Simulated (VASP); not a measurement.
Here is a VASP 6.6.1 calculation.

File INCAR:

```
SYSTEM = BeHgF3
ALGO     = Normal         ! electronic algorithm
EDIFF    = 1E-7           ! SCF threshold, eV
EDIFFG   = -0.01          ! ionic threshold
ENCUT    = 600            ! plane-wave cutoff, eV
GGA      = PE             ! functional
GGA_COMPAT= .False.      
IBRION   = 2              ! ionic algorithm
ISIF     = 3              ! what is computed and relaxed
ISMEAR   = -1             ! smearing method
LASPH    = .True.         ! aspherical terms in the spheres
LCHARG   = .False.        ! write CHGCAR
LREAL    = .False.        ! projectors in reciprocal space
LWAVE    = .False.        ! write WAVECAR
NELM     = 120            ! most SCF steps
NELMIN   = 4            
NSW      = 100            ! ionic steps
PREC     = Accurate       ! precision mode
PSTRESS  = 200.0        
SIGMA    = 0.1            ! smearing width, eV
```

The input KPOINTS:

```
k-points
0
Gamma
  9 9 9
  0 0 0
```

File POSCAR:

```
BeHgF3
1.0
    3.8998310000      0.0000000000      0.0000000000
    0.0000000000      3.8998310000      0.0000000000
    0.0000000000      0.0000000000      3.8998310000
Be Hg F
1 1 3
Direct
    0.0000000000      0.0000000000      0.0000000000
    0.5000000000      0.5000000000      0.5000000000
    0.0000000000      0.5000000000      0.5000000000
    0.5000000000      0.0000000000      0.5000000000
    0.5000000000      0.5000000000      0.0000000000
```

Potentials or basis: VASP PAW PBE potentials, release 64 (Be, Hg, F).

Run with:

```sh
$ cat potpaw_PBE.64/Be/POTCAR potpaw_PBE.64/Hg/POTCAR potpaw_PBE.64/F/POTCAR > POTCAR
$ mpirun -np 1 vasp_std > vasp.out
```

(1) Predict the relaxed cell.

(2) What does it give for the relaxed volume?

(3) What does it give for the band gap on the k mesh?

Results:

(1) a = 4.204 Å, b = 4.204 Å, c = 4.204 Å, α = 90.00°, β = 90.00°, γ = 90.00°.

(2) 14.86 Å³/atom.

(3) zero (an odd number of electrons rules out a gap without spin polarisation).

Caveat: the cell is relaxed towards a set pressure, so the run minimises the enthalpy, not the energy; the volume moved by over 15 % at a fixed basis, so the end points are rough; spin-orbit coupling is left out, which moves the levels of the heavy elements; an odd number of electrons without spin polarisation forces a metal; a magnetic or distorted state may lie lower.

Timing: the PBE cell relaxation behind this (5 atoms in its input) needed 5.1 min (wall time) on one MPI rank of Intel Xeon (Emerald Rapids). The host was shared with other jobs, which can slow a run.
